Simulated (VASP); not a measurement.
# GaN in VASP: single point with r2SCAN

Aim: the single point of GaN with r2SCAN.

Program: VASP 6.6.1. These are calculated values, not measurements. Logs are shortened: lines on timing, memory, paths and dates and some standing lists are left out, and cuts for length are marked.

### 1 The cell of the first run

The typed cell holds 8 atoms: a = 3.183 Å, b = 3.183 Å, c = 11.000 Å, α = 73.18°, β = 73.18°, γ = 60.00°.

### 2 Single point, r2SCAN (the part above a cut slid along it)

The input, POSCAR:

```
GaN
1.0
   -3.1830984305      0.0000000000      0.0000000000
   -1.5915492152     -2.7566441035      0.0000000000
   -3.1832575854     -1.8378546239     10.3671924820
Ga N
4 4
Direct
    0.2294581049      0.2294581049      0.1558050524
   -0.1038918951     -0.1038918951      0.6558050524
    0.0627664382      0.0627664382      0.9058050524
    0.3961164382      0.3961164382      0.4058050524
   -0.2294914382     -0.2294914382      0.8441949476
    0.1038585618      0.1038585618      0.3441949476
    0.6038668951      0.6038668951      0.0941949476
    0.2705168951      0.2705168951      0.5941949476
```

The input, INCAR.step1:

```
SYSTEM = GaN
ALGO = Normal
EDIFF = 1E-4
ENCUT = 520
GGA = PE
ISMEAR = 0
LASPH = .True.
LCHARG = .False.
LREAL = .False.
LWAVE = .True.
NBANDS = 46
NELM = 80
PREC = Accurate
SIGMA = 0.05
```

The input, INCAR.step2:

```
SYSTEM = GaN
ALGO = Normal
EDIFF = 1E-6
ENCUT = 520
ISIF = 2
ISMEAR = 0
ISTART = 1
LASPH = .True.
LCHARG = .False.
LMIXTAU = .True.
LREAL = .False.
LWAVE = .False.
METAGGA = R2SCAN
NBANDS = 46
NELM = 80
PREC = Accurate
SIGMA = 0.05
```

The input, KPOINTS:

```
k-points
0
Gamma
  10 10 3
  0 0 0
```

Potentials or basis: VASP PAW PBE potentials, release 64 (Ga_d, N).

Started as:

```console
$ cat potpaw_PBE.64/Ga_d/POTCAR potpaw_PBE.64/N/POTCAR > POTCAR
$ cp INCAR.step1 INCAR
$ mpirun -np 1 vasp_std > vasp.out
$ cp INCAR.step2 INCAR
$ mpirun -np 1 vasp_std > vasp.out
```

OUTCAR:

```text
SYSTEM = GaN
   EDIFF = 1E-6
   ENCUT = 520
   ISIF = 2
   ISMEAR = 0
   ISTART = 1
   LASPH = .True.
   LREAL = .False.
   METAGGA = R2SCAN
   NELM = 80
   PREC = Accurate

 ion  position               nearest neighbor table
   1  0.229  0.229  0.156-   7 1.95   7 1.95   7 1.95   6 1.95
   2  0.896  0.896  0.656-   8 1.95   8 1.95   8 1.95   5 1.95
   3  0.063  0.063  0.906-   5 1.95   5 1.95   5 1.95
   4  0.396  0.396  0.406-   6 1.95   6 1.95   6 1.95   8 1.95
   5  0.771  0.771  0.844-   3 1.95   3 1.95   3 1.95   2 1.95
   6  0.104  0.104  0.344-   4 1.95   4 1.95   4 1.95   1 1.95
   7  0.604  0.604  0.094-   1 1.95   1 1.95   1 1.95
   8  0.271  0.271  0.594-   2 1.95   2 1.95   2 1.95   4 1.95

  LATTYP: Found a base centered monoclinic cell.
 ALAT       =     5.5132882070
 B/A-ratio  =     0.5773502692
 C/A-ratio  =     1.9097111538
 COS(beta)  =    -0.1745290115

  Lattice vectors:

 A1 = (  -3.1830984305,   0.0000000000,   0.0000000000)
 A2 = (  -1.5915492152,  -2.7566441035,   0.0000000000)
 A3 = (   1.5913900603,   0.9187894796,  10.3671924820)

Analysis of symmetry for initial positions (statically):
=====================================================================
 Subroutine PRICEL returns:
 Original cell was already a primitive cell.

 Routine SETGRP: Setting up the symmetry group for a
 base centered monoclinic supercell.

 Subroutine GETGRP returns: Found  2 space group operations
 (whereof  2 operations were pure point group operations)
 out of a pool of  4 trial point group operations.

The static configuration has the point symmetry C_1h.

Analysis of symmetry for dynamics (positions and initial velocities):
=====================================================================
 Subroutine PRICEL returns:
 Original cell was already a primitive cell.

 Routine SETGRP: Setting up the symmetry group for a
 base centered monoclinic supercell.

 Subroutine GETGRP returns: Found  2 space group operations
 (whereof  2 operations were pure point group operations)
 out of a pool of  4 trial point group operations.

The dynamic configuration has the point symmetry C_1h.

 Subroutine INISYM returns: Found  2 space group operations
 (whereof  2 operations are pure point group operations),
 and found     1 'primitive' translations

----------------------------------------------------------------------------------------

                                     Primitive cell

  volume of cell :      90.9687

  direct lattice vectors                    reciprocal lattice vectors
    -3.183098430  0.000000000  0.000000000    -0.314159308  0.181379961 -0.064308635
    -1.591549215 -2.756644104  0.000000000     0.000000000 -0.362759922 -0.064308635
    -3.183257585 -1.837854624 10.367192482     0.000000000  0.000000000  0.096458130

  length of vectors
     3.183098430  3.183098430 10.999523555     0.368416017  0.368416017  0.096458130

  position of ions in fractional coordinates (direct lattice)
     0.229458105  0.229458105  0.155805052
     0.896108105  0.896108105  0.655805052
     0.062766438  0.062766438  0.905805052
     0.396116438  0.396116438  0.405805052
     0.770508562  0.770508562  0.844194948
     0.103858562  0.103858562  0.344194948
     0.603866895  0.603866895  0.094194948
     0.270516895  0.270516895  0.594194948

  ion indices of the primitive-cell ions
   primitive index   ion index
                 1           1
                 2           2
                 3           3
                 4           4
                 5           5
                 6           6
                 7           7
                 8           8

----------------------------------------------------------------------------------------

 KPOINTS: k-points

Automatic generation of k-mesh.
 Grid dimensions read from file:
 generate k-points for:   10   10    3

 Generating k-lattice:

  Cartesian coordinates                     Fractional coordinates (reciprocal lattice)
    -0.031415931  0.018137996 -0.006430864     0.100000000 -0.000000000 -0.000000000
     0.000000000 -0.036275992 -0.006430864     0.000000000  0.100000000  0.000000000
     0.000000000  0.000000000  0.032152710     0.000000000  0.000000000  0.333333333

  Length of vectors
     0.036841602  0.036841602  0.032152710

  Shift w.r.t. Gamma in fractional coordinates (k-lattice)
     0.000000000  0.000000000  0.000000000

 -----------------------------------------------------------------------------
|                                                                             |
|           W    W    AA    RRRRR   N    N  II  N    N   GGGG   !!!           |
|           W    W   A  A   R    R  NN   N  II  NN   N  G    G  !!!           |
|           W    W  A    A  R    R  N N  N  II  N N  N  G       !!!           |
|           W WW W  AAAAAA  RRRRR   N  N N  II  N  N N  G  GGG   !            |
|           WW  WW  A    A  R   R   N   NN  II  N   NN  G    G                |
|           W    W  A    A  R    R  N    N  II  N    N   GGGG   !!!           |
|                                                                             |
|     Your reciprocal lattice and k-lattice belong to different lattice       |
|     classes:                                                                |
|                                                                             |
|        The reciprocal lattice is rhombohedral (trigonal),                   |
|        whereas your k-lattice is base-centered monoclinic.                  |
|                                                                             |
|     Results are often still useful ...                                      |
|                                                                             |
 -----------------------------------------------------------------------------

 WARNING: IBZKPT: internal override: KBLOWUP is changed to .FALSE.
      ... skipping the blow-up phase ...

 Subroutine IBZKPT returns following result:
 ===========================================

 Found     86 irreducible k-points:

 Following reciprocal coordinates:
            Coordinates               Weight
  0.000000  0.000000  0.000000      1.000000
  0.100000 -0.000000 -0.000000      4.000000
  0.200000 -0.000000 -0.000000      4.000000
  0.300000  0.000000  0.000000      4.000000
  0.400000  0.000000  0.000000      4.000000
  0.500000  0.000000 -0.000000      2.000000
[... 16 lines left out ...]
  0.300000  0.300000  0.000000      2.000000
  0.400000  0.300000 -0.000000      4.000000
 [... further k-points ...]
   k-points           NKPTS =     86   k-points in BZ     NKDIM =     86   number of bands    NBANDS=     46
   number of dos      NEDOS =    301   number of ions     NIONS =      8
   total plane-waves  NPLWV =  48384
   dimension x,y,z NGX =    24 NGY =   24 NGZ =   84
   dimension x,y,z NGXF=    48 NGYF=   48 NGZF=  168
   ions per type =               4   4
   NGX,Y,Z   is equivalent  to a cutoff of  12.53, 12.53, 12.70 a.u.
   NGXF,Y,Z  is equivalent  to a cutoff of  25.07, 25.07, 25.39 a.u.
 SYSTEM =  GaN
   PREC   = accura    normal or accurate (medium, high low for compatibility)
   ISTART =      1    job   : 0-new  1-cont  2-samecut
   ICHARG =      0    charge: 1-file 2-atom 10-const
   ISPIN  =      1    spin polarized calculation?
   LNONCOLLINEAR =      F non collinear calculations
   LSORBIT =      F    spin-orbit coupling
   LASPH  =      T    aspherical Exc in radial PAW
   ENCUT  =  520.0 eV  38.22 Ry    6.18 a.u.   5.92  5.92 20.45*2*pi/ulx,y,z
   NELM   =     80;   NELMIN=  2; NELMDL=  0     # of ELM steps
   EDIFF  = 0.1E-05   stopping-criterion for ELM
   LREAL  =      F    real-space projection
   EDIFFG = 0.1E-04   stopping-criterion for IOM
   NSW    =      0    number of steps for IOM
   IBRION =     -1    ionic relax: 0-MD 1-quasi-New 2-CG
   NFREE  =      0    steps in history (QN), initial steepest desc. (CG)
   ISIF   =      2    stress and relaxation
   ISYM   =      2    0-nonsym 1-usesym 2-fastsym
   POTIM  = 0.5000    time-step for ionic-motion
   TEBEG  =    0.0;   TEEND  =   0.0 temperature during run
   PSTRESS=    0.0 pullay stress
   NELECT =      72.0000    total number of electrons
   NUPDOWN=      -1.0000    fix difference up-down
   EMIN   =  10.00;   EMAX   =-10.00  energy-range for DOS
   EFERMI =   0.00;   METHOD = LEGACY
   ISMEAR =     0;   SIGMA  =   0.05  broadening in eV -4-tet -1-fermi 0-gaus
   EFERMI_NEDOS =   21; number of points for ismear=-14 and -15
   IALGO  =     38    algorithm
   IMIX   =      4    mixing-type and parameters
     AMIX     =   0.40;   BMIX     =  1.00
     AMIX_MAG =   1.60;   BMIX_MAG =  1.00
  volume/ion in A,a.u.               =      11.37        76.74
  Fermi-wavevector in a.u.,A,eV,Ry     =   1.514334  2.861676 31.200984  2.293208
  Thomas-Fermi vector in A             =   2.624005
   LORBIT       =      0    0 simple, 1 ext, 2 COOP (PROOUT), +10 PAW based schemes
   METAGGA = R2SCAN    functional components
   LHFCALC =     F    Hartree Fock is set to
   AEXX    =    0.0000 exact exchange contribution
   IVDW    =     0    specifies the selected vdW correction
   LEPSILON=     F    determine dielectric tensor
   LRPA    =     F    only Hartree local field effects (RPA)
 non-spin polarized calculation
 Gauss-broadening in eV      SIGMA  =   0.05
  energy-cutoff  :      520.00
  volume of cell :       90.97
 maximum number of plane-waves:      2468
   NGX = 11   NGY = 11   NGZ = 41

 number of electron      72.0000020 magnetization

 Free energy of the ion-electron system (eV)
  ---------------------------------------------------
  ext. energy  EPLUGINS =         0.00000000
  ---------------------------------------------------
  free energy    TOTEN  =       -85.72419676 eV

  energy without entropy =      -85.72419676  energy(sigma->0) =      -85.72419676

 E-fermi :   5.8216     XC(G=0): -12.7056

 val. band max:        5.6137322936   @ k =   0.0000   0.0000   0.0000
 cond. band min:       6.7121076067   @ k =   0.0000   0.0000   0.0000
 fundamental gap:      1.0983753131
 Fermi energy:         5.8215550677

 k-point     1 :       0.0000    0.0000    0.0000
  band No.  band energies     occupation
      1     -11.8456      2.00000
      2     -11.1777      2.00000
      3     -10.8146      2.00000
      4     -10.2887      2.00000
      5      -9.5946      2.00000
      6      -9.5945      2.00000
[... 1165 lines left out ...]
     45      15.1371      0.00000
     46      15.5874      0.00000

 [... further k-points ...]
[... 5 lines left out ...]
  --------------------------------------------------------------------------------------
  -------------------------------------------------------------------------------------
  Total       -1.9561060     -1.9579034      4.8766477      0.0015566     -0.0003464     -0.0006029
  in kB      -34.4517294    -34.4833870     85.8894924      0.0274163     -0.0061012     -0.0106183
  external PRESSURE =       5.6514587 kB  Pullay stress =       0.0000000 kB

 VOLUME and BASIS-vectors are now :
 -----------------------------------------------------------------------------
  energy-cutoff  :      520.00
  volume of cell :       90.97
      direct lattice vectors                 reciprocal lattice vectors
    -3.183098430  0.000000000  0.000000000    -0.314159308  0.181379961 -0.064308635
    -1.591549215 -2.756644104  0.000000000     0.000000000 -0.362759922 -0.064308635
    -3.183257585 -1.837854624 10.367192482     0.000000000  0.000000000  0.096458130

 POSITION                                       TOTAL-FORCE (eV/Angst)
 -----------------------------------------------------------------------------------
     -1.59155     -0.91888      1.61526        -0.006680     -0.003857      0.437368
     -6.36620     -3.67553      6.79886        -0.004447     -0.002568     -0.495590
     -3.18310     -1.83776      9.39066         0.010477      0.006049      0.174752
     -3.18310     -1.83776      4.20706         0.005902      0.003407     -0.358190
     -6.36620     -3.67553      8.75193        -0.001363     -0.000787     -0.840848
     -1.59155     -0.91888      3.56834        -0.001569     -0.000906      0.409422
     -3.18310     -1.83776      0.97654        -0.001520     -0.000878      0.402844
     -3.18310     -1.83776      6.16013        -0.000799     -0.000462      0.270240
 -----------------------------------------------------------------------------------
    total drift:                                0.011497      0.006638      0.015477

  FREE ENERGIE OF THE ION-ELECTRON SYSTEM (eV)
  ---------------------------------------------------
  free  energy   TOTEN  =       -85.7241967602 eV

  energy  without entropy=      -85.7241967602  energy(sigma->0) =      -85.72419676
```

Run time: 19 min. Hardware: 1 thread of Intel Xeon 8259CL, shared host; peak memory 0.4 GiB.

Results:

```yaml
Free_energy: -85.7242 eV
Pressure: 0.6 GPa
Largest_force: 0.841 eV/Å
Band_gap_on_the_k_mesh: 1.10 eV
```

Forces in eV/Å, atoms in the order of the input:
```
Ga  -0.007 -0.004  0.437
Ga  -0.004 -0.003 -0.496
Ga   0.010  0.006  0.175
Ga   0.006  0.003 -0.358
N   -0.001 -0.001 -0.841
N   -0.002 -0.001  0.409
N   -0.002 -0.001  0.403
N   -0.001  0.000  0.270
```

Caveat: the cell differs from its parent crystal (the part above a cut slid along it); the stress differs along the axes, from -3 to 9 GPa; the PAW data sets were made with another functional, which shifts forces and pressure a little.
